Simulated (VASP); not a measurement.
# BP (Cmcm) in VASP: a series of runs

BP is run at these levels: PBE; tasks: relaxation of cell and atoms.

All numbers are computed with VASP 6.6.1; they aren't measurements. Logs are shortened: lines on timing, memory, paths and dates and some standing lists are left out, and cuts for length are marked.

### Step 1. The cell of the first run

The structure is orthorhombic, space group Cmcm (No. 63). Conventional cell: a = 3.245 Å, b = 9.162 Å, c = 3.950 Å, α = 90.00°, β = 90.00°, γ = 90.00°. B (site symmetry m2m) has 4 B at 2.52 to 3.24 Å and 7 P at 2.52 to 2.62 Å within 3.3 Å. Within 3.3 Å of P (site symmetry m2m) lie 7 B at 2.52 to 2.62 Å and 8 P at 3.24 to 3.25 Å.

The cell was generated, and may not be a known phase.

### Step 2. Relaxation of cell and atoms, PBE

The input, INCAR:

```
SYSTEM = BP
ALGO = Normal
EDIFF = 1E-7
EDIFFG = -0.04
ENCUT = 1230
GGA = PE
GGA_COMPAT = .FALSE.
IBRION = 2
ISIF = 3
ISMEAR = 0
LASPH = .TRUE.
LCHARG = .FALSE.
LREAL = .FALSE.
LWAVE = .FALSE.
NELM = 120
NELMIN = 4
NSW = 90
PREC = Accurate
SIGMA = 0.1
```

The input, KPOINTS:

```
k-points
0
G
  6 6 4
  0 0 0
```

The input, POSCAR:

```
BP
1.0
    1.6222816900     -4.5811220200      0.0000000000
    1.6222816900      4.5811220200      0.0000000000
    0.0000000000      0.0000000000      3.9497520300
B P
2 2
Direct
    0.5849999900      0.4150000100      0.2500000000
    0.4150000100      0.5849999900      0.7500000000
    0.8600000100      0.1399999900      0.2500000000
    0.1399999900      0.8600000100      0.7500000000
```

Potentials or basis: VASP PAW PBE potentials, release 64 (B_h, P).

Launch:

```sh
cat potpaw_PBE.64/B_h/POTCAR potpaw_PBE.64/P/POTCAR > POTCAR
mpirun -np 1 vasp_std > vasp.out
```

OUTCAR:

```text
SYSTEM = BP
   EDIFF = 1E-7
   EDIFFG = -0.04
   ENCUT = 1230
   GGA = PE
   IBRION = 2
   ISIF = 3
   ISMEAR = 0
   LASPH = .TRUE.
   LREAL = .FALSE.
   NELM = 120
   NELMIN = 4
   NSW = 90
   PREC = Accurate

 ion  position               nearest neighbor table
   1  0.585  0.415  0.250-
   2  0.415  0.585  0.750-
   3  0.860  0.140  0.250-
   4  0.140  0.860  0.750-

  LATTYP: Found a base centered orthorhombic cell.
 ALAT       =     3.2445633800
 B/A-ratio  =     2.8238758091
 C/A-ratio  =     1.2173446986

  Lattice vectors:

 A1 = (   1.6222816900,  -4.5811220200,   0.0000000000)
 A2 = (   1.6222816900,   4.5811220200,   0.0000000000)
 A3 = (   0.0000000000,   0.0000000000,   3.9497520300)

Analysis of symmetry for initial positions (statically):
=====================================================================
 Subroutine PRICEL returns:
 Original cell was already a primitive cell.

 Routine SETGRP: Setting up the symmetry group for a
 base centered orthorhombic supercell.

 Subroutine GETGRP returns: Found  8 space group operations
 (whereof  4 operations were pure point group operations)
 out of a pool of  8 trial point group operations.

The static configuration has the point symmetry C_2h.
 The point group associated with its full space group is D_2h.

Analysis of symmetry for dynamics (positions and initial velocities):
=====================================================================
 Subroutine PRICEL returns:
 Original cell was already a primitive cell.

 Routine SETGRP: Setting up the symmetry group for a
 base centered orthorhombic supercell.

 Subroutine GETGRP returns: Found  8 space group operations
 (whereof  4 operations were pure point group operations)
 out of a pool of  8 trial point group operations.

The dynamic configuration has the point symmetry C_2h.
 The point group associated with its full space group is D_2h.

 Subroutine INISYM returns: Found  8 space group operations
 (whereof  4 operations are pure point group operations),
 and found     1 'primitive' translations

----------------------------------------------------------------------------------------

                                     Primitive cell

  volume of cell :      58.7081

  direct lattice vectors                    reciprocal lattice vectors
     1.622281690 -4.581122020  0.000000000     0.308207880 -0.109143567  0.000000000
     1.622281690  4.581122020  0.000000000     0.308207880  0.109143567  0.000000000
     0.000000000  0.000000000  3.949752030     0.000000000  0.000000000  0.253180451

  length of vectors
     4.859884448  4.859884448  3.949752030     0.326962407  0.326962407  0.253180451

[... 116 lines left out ...]
 non-spin polarized calculation
 Gauss-broadening in eV      SIGMA  =   0.10
  energy-cutoff  :     1230.00
  volume of cell :       58.71
 maximum number of plane-waves:      5780
   NGX = 27   NGY = 27   NGZ = 23

--------------------------------------- Ionic step        1  -------------------------------------------

 number of electron      16.0000000 magnetization

 Free energy of the ion-electron system (eV)
  ---------------------------------------------------
  ext. energy  EPLUGINS =         0.00000000
  ---------------------------------------------------
  free energy    TOTEN  =       -17.40642968 eV

  energy without entropy =      -17.40140725  energy(sigma->0) =      -17.40391847

------------------------ aborting loop because EDIFF is reached ----------------------------------------

  FORCE on cell =-STRESS in cart. coord.  units (eV):
  Direction    XX          YY          ZZ          XY          YZ          ZX
  --------------------------------------------------------------------------------------
  -------------------------------------------------------------------------------------
  Total       -8.3039366     -7.7740313    -10.4078427      0.0000000      0.0000000      0.0000000
  in kB     -226.6191756   -212.1577562   -284.0359761      0.0000000      0.0000000      0.0000000
  external PRESSURE =    -240.9376360 kB  Pullay stress =       0.0000000 kB
[... 95 lines left out ...]
  FREE ENERGIE OF THE ION-ELECTRON SYSTEM (eV)
  ---------------------------------------------------
  free  energy   TOTEN  =       -19.5449906618 eV

  energy  without entropy=      -19.5406772206  energy(sigma->0) =      -19.54283394

 E-fermi :  10.1305     XC(G=0): -11.8996

 val. band max:       10.1040485864   @ k =   0.5000   0.1667   0.5000
 cond. band min:      10.1914459775   @ k =  -0.3333   0.3333   0.0000
 fundamental gap:      0.0873973911
 Fermi energy:        10.1305094954

 k-point     1 :       0.0000    0.0000    0.0000
  band No.  band energies     occupation
      1      -6.6126      2.00000
      2      -0.8546      2.00000
      3       1.2372      2.00000
      4       5.4730      2.00000
      5       7.8044      2.00000
      6       8.1519      2.00000
      7       8.1553      2.00000
      8       9.5724      2.00000
      9      11.8094      0.00000
     10      12.0063      0.00000
     11      15.8185      0.00000
     12      15.9749      0.00000
[... 333 lines left out ...]
      1      -4.2929      2.00000
      2      -3.0323      2.00000
      3       2.5322      2.00000
      4       3.6722      2.00000
      5       4.7359      2.00000
      6       8.0207      2.00000
      7       9.1029      2.00000
      8      10.8315      0.00000
      9      11.5380      0.00000
     10      11.6634      0.00000
     11      14.2485      0.00000
     12      14.5818      0.00000

 [... further k-points ...]

[... ionic steps 4 to 72 ...]

--------------------------------------- Ionic step       73  -------------------------------------------

 number of electron      16.0000000 magnetization

------------------------ aborting loop because EDIFF is reached ----------------------------------------
[... 71 lines left out ...]
--------------------------------------- Ionic step       75  -------------------------------------------

 number of electron      15.9999999 magnetization

 Free energy of the ion-electron system (eV)
  ---------------------------------------------------
  ext. energy  EPLUGINS =         0.00000000
  ---------------------------------------------------
  free energy    TOTEN  =       -21.47190453 eV

  energy without entropy =      -21.46237000  energy(sigma->0) =      -21.46713727

 E-fermi :   6.3711     XC(G=0): -10.1155

 val. band max:        6.3614932927   @ k =   0.3333   0.1667   0.2500
 cond. band min:       6.3744354457   @ k =   0.5000   0.0000   0.2500
 fundamental gap:      0.0129421531
 Fermi energy:         6.3711038160

 k-point     1 :       0.0000    0.0000    0.0000
  band No.  band energies     occupation
      1      -9.9230      2.00000
      2      -6.5800      2.00000
      3      -1.0035      2.00000
      4       3.3396      2.00000
      5       3.6731      2.00000
      6       5.0291      2.00000
      7       6.8100      0.00000
      8       6.9272      0.00000
      9       7.2088      0.00000
     10       7.9586      0.00000
     11      10.7370      0.00000
     12      11.9896      0.00000
[... 376 lines left out ...]
  FREE ENERGIE OF THE ION-ELECTRON SYSTEM (eV)
  ---------------------------------------------------
  free  energy   TOTEN  =       -21.4719045314 eV

  energy  without entropy=      -21.4623700021  energy(sigma->0) =      -21.46713727

 reached required accuracy - stopping structural energy minimisation
```

CONTCAR:

```text
BP
   1.00000000000000
     1.4636738072215769   -6.3599604305623396   -0.0000000000000000
     1.4636738072215769    6.3599604305623396    0.0000000000000000
     0.0000000000000000    0.0000000000000001    2.8884484009533242
  B               P
     2     2
Direct
     0.7009604765260862    0.2990395234739139    0.2500000000000000
     0.2990395234739139    0.7009604765260862    0.7500000000000000
     0.8555232802075621    0.1444767197924374    0.2500000000000000
     0.1444767197924374    0.8555232802075621    0.7500000000000000

  0.00000000E+00  0.00000000E+00  0.00000000E+00
  0.00000000E+00  0.00000000E+00  0.00000000E+00
  0.00000000E+00  0.00000000E+00  0.00000000E+00
  0.00000000E+00  0.00000000E+00  0.00000000E+00
```

It took 60 min on 1 thread of Intel Xeon Platinum 8488C (Sapphire Rapids), shared host; peak memory 0.5 GiB.

Results:

```
Free energy                           : -21.4719 eV
Relaxed volume                        : 13.44 Å³/atom
Relaxed cell                          : a = 6.526 Å, b = 6.526 Å, c = 2.888 Å, α = 90.00°, β = 90.00°, γ = 154.08°
Space group after relaxing (to 0.1 Å) : Cmcm (No. 63)
Energy gained by relaxing             : 1016.4 meV/atom
Ionic steps                           : 75
Pressure after relaxing               : -0.1 GPa
Largest force after relaxing          : 0.023 eV/Å
Band gap on the k mesh                : zero (bands 8 and 9 overlap by 3.78 eV)
```

Forces on the atoms (eV/Å):
```
B    0.000 -0.023  0.000
B    0.000  0.023  0.000
P    0.000 -0.001  0.000
P    0.000  0.001  0.000
```

Stress tensor (GPa, compression positive):
```
-0.38  0.00  0.00
 0.00  0.04  0.00
 0.00  0.00  0.09
```

Step by step:
| step | energy change (eV) | largest force (eV/Å) | pressure (GPa) | volume (Å³) |
| --- | --- | --- | --- | --- |
| 1 | 0.0000 | 0.3659 | -24.09 | 58.71 |
| 3 | -2.1386 | 0.6731 | 0.53 | 39.71 |
| 5 | -2.4300 | 0.8185 | 9.03 | 37.63 |
| 7 | -2.5929 | 1.0230 | -2.04 | 40.29 |
| 9 | -2.7661 | 1.1895 | -5.77 | 42.11 |
| 11 | -3.1717 | 2.9248 | 27.13 | 43.90 |
| 13 | -3.4713 | 1.0865 | 12.00 | 43.44 |
| 15 | -3.6218 | 1.6098 | 12.07 | 45.89 |
| 17 | -3.8077 | 0.3796 | -2.70 | 51.15 |
| 19 | -3.8133 | 0.2858 | -0.80 | 50.29 |
| 21 | -3.8331 | 0.1887 | -0.75 | 50.44 |
| 23 | -3.8357 | 0.7299 | -0.62 | 51.08 |
| 25 | -3.8600 | 0.4455 | -0.52 | 50.80 |
| 27 | -3.8877 | 0.2036 | -1.65 | 50.93 |
| 29 | -3.8925 | 0.1474 | -2.10 | 50.96 |
| 31 | -3.8952 | 0.0798 | -2.50 | 50.99 |
| 33 | -3.9176 | 0.2000 | 0.26 | 49.66 |
| 35 | -3.9268 | 0.2432 | 0.74 | 49.27 |
| 37 | -3.9394 | 0.5585 | -1.24 | 48.65 |
| 39 | -3.9625 | 0.3343 | -0.71 | 48.89 |
| 41 | -3.9740 | 0.2301 | 0.49 | 48.24 |
| 43 | -3.9827 | 0.1048 | 0.85 | 48.01 |
| 45 | -3.9948 | 0.1518 | -0.39 | 48.33 |
| 47 | -3.9954 | 0.1949 | -0.65 | 48.40 |
| 49 | -3.9991 | 0.1802 | -0.15 | 48.32 |
| 51 | -4.0015 | 0.1266 | 0.36 | 48.28 |
| 53 | -4.0058 | 0.3312 | 2.09 | 48.47 |
| 55 | -4.0070 | 0.2677 | 1.62 | 48.45 |
| 57 | -4.0120 | 0.2318 | 1.47 | 48.68 |
| 59 | -4.0274 | 0.1503 | 0.57 | 49.57 |
| 61 | -4.0395 | 0.2900 | -1.00 | 50.15 |
| 63 | -4.0421 | 0.2064 | -0.40 | 50.02 |
| 65 | -4.0476 | 0.0656 | 0.76 | 49.94 |
| 67 | -4.0523 | 0.0760 | 0.75 | 50.47 |
| 69 | -4.0603 | 0.1914 | -0.82 | 52.65 |
| 71 | -4.0644 | 0.0529 | 0.12 | 53.21 |
| 73 | -4.0649 | 0.0452 | 0.20 | 53.41 |
| 75 | -4.0655 | 0.0230 | -0.08 | 53.78 |

Final structure:
```yaml
crystal:
  lattice:
    - [1.46367, -6.35996, 0.00000]
    - [1.46367, 6.35996, 0.00000]
    - [0.00000, 0.00000, 2.88845]
  atoms:
    - { symbol: B, position: [0.70096, 0.29904, 0.25000] }
    - { symbol: B, position: [0.29904, 0.70096, 0.75000] }
    - { symbol: P, position: [0.85552, 0.14448, 0.25000] }
    - { symbol: P, position: [0.14448, 0.85552, 0.75000] }
```

Caveat: the k points lie up to 0.54 Å⁻¹ apart in the final cell, too coarse for converged energies and pressures of a metal; a cell axis changed by over 15 % at a fixed basis, so the end point is rough.

### Step 3. Relaxation of cell and atoms, PBE

This run uses another cell than the first one, of 12.23 Å³/atom.

INCAR is that of step 2.

The input, KPOINTS:

```
k-points
0
G
  6 6 6
  0 0 0
```

The input, POSCAR:

```
BP
1.0
    1.4788914934     -5.3633834140      0.0000000000
    1.4788914934      5.3633834140      0.0000000000
    0.0000000000      0.0000000000      3.0831595991
B P
2 2
Direct
    0.6670545449      0.3329454551      0.2500000000
    0.3329454551      0.6670545449      0.7500000000
    0.8534033064      0.1465966936      0.2500000000
    0.1465966936      0.8534033064      0.7500000000
```

Potentials or basis: VASP PAW PBE potentials, release 64 (B_h, P).

Launch:

```sh
cat potpaw_PBE.64/B_h/POTCAR potpaw_PBE.64/P/POTCAR > POTCAR
mpirun -np 1 vasp_std > vasp.out
```

Run time: 38 min. Hardware: 1 thread of Intel Xeon Platinum 8259CL at 2.50GHz (Skylake/Cascade Lake), shared host; peak memory 0.52 GiB.

It converged, with:

```
Free energy                           : -21.5695 eV
Relaxed volume                        : 13.33 Å³/atom
Relaxed cell                          : a = 6.548 Å, b = 6.548 Å, c = 2.890 Å, α = 90.00°, β = 90.00°, γ = 154.50°
Space group after relaxing (to 0.1 Å) : Cmcm (No. 63)
Energy gained by relaxing             : 75.5 meV/atom
Ionic steps                           : 31
Pressure after relaxing               : 0.2 GPa
Largest force after relaxing          : 0.034 eV/Å
Band gap on the k mesh                : zero (bands 8 and 9 overlap by 3.79 eV)
```

Forces on the atoms (eV/Å):
```
B    0.000 -0.023  0.000
B    0.000  0.023  0.000
P    0.000  0.034  0.000
P    0.000 -0.034  0.000
```

Stress tensor (GPa, compression positive):
```
0.16 0.00 0.00
0.00 0.06 0.00
0.00 0.00 0.31
```

Step by step:
| step | energy change (eV) | largest force (eV/Å) | pressure (GPa) | volume (Å³) |
| --- | --- | --- | --- | --- |
| 1 | 0.0000 | 0.6537 | 0.73 | 48.91 |
| 2 | -0.0488 | 0.4246 | -1.66 | 49.30 |
| 3 | -0.0622 | 0.5247 | -3.16 | 49.54 |
| 4 | -0.0969 | 0.3996 | -1.58 | 48.75 |
| 5 | -0.1486 | 0.4022 | 3.65 | 46.41 |
| 6 | -0.1483 | 0.3542 | 5.57 | 45.64 |
| 7 | -0.1504 | 0.3844 | 4.65 | 46.00 |
| 8 | -0.1670 | 0.3030 | 4.09 | 45.94 |
| 9 | -0.1773 | 0.2761 | 3.17 | 45.82 |
| 10 | -0.1907 | 0.2410 | 1.91 | 46.25 |
| 11 | -0.2018 | 0.2021 | -0.79 | 47.26 |
| 12 | -0.2019 | 0.1976 | -0.59 | 47.18 |
| 13 | -0.2058 | 0.1594 | -0.15 | 47.17 |
| 14 | -0.2103 | 0.0677 | 0.91 | 47.17 |
| 15 | -0.2139 | 0.0752 | 0.82 | 47.30 |
| 16 | -0.2223 | 0.1035 | 0.55 | 47.68 |
| 17 | -0.2306 | 0.1640 | 0.08 | 48.45 |
| 18 | -0.2363 | 0.1485 | 0.12 | 48.69 |
| 19 | -0.2528 | 0.1580 | 0.36 | 49.41 |
| 20 | -0.2689 | 0.2829 | 0.84 | 50.85 |
| 21 | -0.2708 | 0.2740 | 0.68 | 51.03 |
| 22 | -0.2761 | 0.2355 | 0.24 | 51.59 |
| 23 | -0.2790 | 0.2830 | -0.35 | 52.68 |
| 24 | -0.2865 | 0.2410 | -0.52 | 52.86 |
| 25 | -0.2927 | 0.2366 | -0.84 | 53.23 |
| 26 | -0.2950 | 0.1721 | -0.40 | 53.12 |
| 27 | -0.2972 | 0.1612 | 0.55 | 52.87 |
| 28 | -0.2986 | 0.1237 | 0.48 | 52.93 |
| 29 | -0.3010 | 0.0808 | 0.29 | 53.12 |
| 30 | -0.3012 | 0.0929 | 0.22 | 53.19 |
| 31 | -0.3020 | 0.0336 | 0.18 | 53.34 |

Final structure:
```
B P
1.0
     1.44520   -6.38634    0.00000
     1.44520    6.38634    0.00000
     0.00000    0.00000    2.88953
B P
2 2
Direct
  0.70055 0.29945 0.25000
  0.29945 0.70055 0.75000
  0.85680 0.14320 0.25000
  0.14320 0.85680 0.75000
```

Levels at points of the mesh, in eV from the Fermi level:
```tsv
k point	band 5	band 6	band 7	band 8	band 9	band 10	band 11	band 12
(0.00, 0.00, 0.00)	-2.52	-1.01	0.83	0.85	0.91	1.73	4.67	5.94
(0.50, 0.00, 0.00)	-3.63	-3.11	1.43	1.43	3.12	3.58	4.44	4.53
(0.50, 0.50, 0.00)	-2.53	-2.51	0.35	0.86	0.90	3.07	4.67	7.02
(0.00, 0.00, 0.50)	-3.60	-3.60	1.43	1.43	3.78	3.78	4.44	4.44
(0.50, 0.00, 0.50)	-4.68	-4.68	-3.98	-3.98	-0.92	-0.92	3.13	3.13
(0.50, 0.50, 0.50)	-3.13	-3.13	1.42	1.42	2.72	2.72	4.48	4.48
```

Caveat: the k points lie up to 0.37 Å⁻¹ apart in the final cell, too coarse for converged energies and pressures of a metal; a cell axis changed by over 15 % at a fixed basis, so the end point is rough.

The gap in the log of VASP goes by the Fermi energy; the results here count the filled bands.